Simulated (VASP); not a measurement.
Write the native input for VASP 6.6.1 that does the following.

- Task: single point
- Functional: PBE
- Potentials or basis: VASP PAW PBE potentials, release 64 (Ca_sv, O)
- Cutoff: 600 eV
- k mesh: 6 × 6 × 4
- Occupations: gaussian, width 0.1 eV
- Spin: no spin polarisation
- Dipole correction: no
- Further INCAR settings: ALGO = Normal; EDIFF = 1e-06; NBANDS = 24

The structure of CaO lies in POSCAR:

```
CaO
1.0
    3.9919758245      0.0000000000      0.0000000000
   -1.9959879122      3.4571524753      0.0000000000
    0.0000000000      0.0000000000      4.7848400100
Ca O
2 2
Direct
    0.3333333300      0.6666666700      0.7500000000
    0.6666666700      0.3333333300      0.2500000000
    0.3333333300      0.6666666700      0.2500000000
    0.6666666700      0.3333333300      0.7500000000
```

These files were run (other wordings do the same):

INCAR

```
SYSTEM = CaO
PREC     = Accurate       ! precision mode
ENCUT    = 600            ! plane-wave cutoff, eV
EDIFF    = 1E-6           ! SCF threshold, eV
ISMEAR   = 0              ! smearing method
SIGMA    = 0.1            ! smearing width, eV
LREAL    = .False.        ! projectors in reciprocal space
LASPH    = .True.         ! aspherical terms in the spheres
NELM     = 120            ! most SCF steps
ALGO     = Normal         ! electronic algorithm
ISIF     = 2              ! what is computed and relaxed
LWAVE    = .False.        ! write WAVECAR
LCHARG   = .False.        ! write CHGCAR
GGA      = PE             ! functional
NBANDS   = 24             ! bands
GGA_COMPAT= .False.
```

KPOINTS

```
regular mesh
0
Gamma
  6 6 4
  0 0 0
```

Potentials or basis: VASP PAW PBE potentials, release 64 (Ca_sv, O).

The run is started by

```sh
$ cat potpaw_PBE.64/Ca_sv/POTCAR potpaw_PBE.64/O/POTCAR > POTCAR
$ mpirun -np 1 vasp_std > vasp.out
```

Results of the run:

```yaml
Pressure: 1.4 GPa
Band_gap_on_the_k_mesh: 3.16 eV
```

Wall time 28 s on 1 thread of Intel(R) Xeon(R) Platinum 8375C CPU @ 2.90GHz (Ice Lake) (shared host), peak memory 0.2 GiB.
